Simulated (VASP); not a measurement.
CsCl, 2 atoms in the cell. The structure is cubic, space group Fm-3m (No. 225). Conventional cell: a = 6.897 Å, b = 6.897 Å, c = 6.897 Å, α = 90.00°, β = 90.00°, γ = 90.00°. Within 4.5 Å of Cs (site symmetry m-3m) lie 6 Cl at 3.45 Å. Within 4.5 Å of Cl (site symmetry m-3m) lie 6 Cs at 3.45 Å. 

```yaml
Program: VASP 6.6.1
Task: single point
Functional: PBEsol
Potentials_or_basis: VASP PAW PBE potentials, release 64 (Cs_sv, Cl)
Cutoff: 500 eV
k_mesh: 6 × 6 × 6
Occupations: gaussian, width 0.02 eV
Spin: no spin polarisation
Dipole_correction: no
Further_INCAR_settings: ALGO = Normal; EDIFF = 1e-06; NBANDS = 15
```

Potentials or basis: VASP PAW PBE potentials, release 64 (Cs_sv, Cl).

Run with:

```bash
$ cat potpaw_PBE.64/Cs_sv/POTCAR potpaw_PBE.64/Cl/POTCAR > POTCAR
$ mpirun -np 1 vasp_std > vasp.out
```

Hardware: 1 thread of Intel(R) Xeon(R) Platinum 8259CL CPU @ 2.50GHz (Skylake/Cascade Lake) (shared host).

Q: Estimate the wall time of this run.

A: It took 17 s on 1 thread of Intel(R) Xeon(R) Platinum 8259CL CPU @ 2.50GHz (Skylake/Cascade Lake), with other jobs on the host, peak memory 0.2 GiB. Counts: scf iterations 13, k points 16.
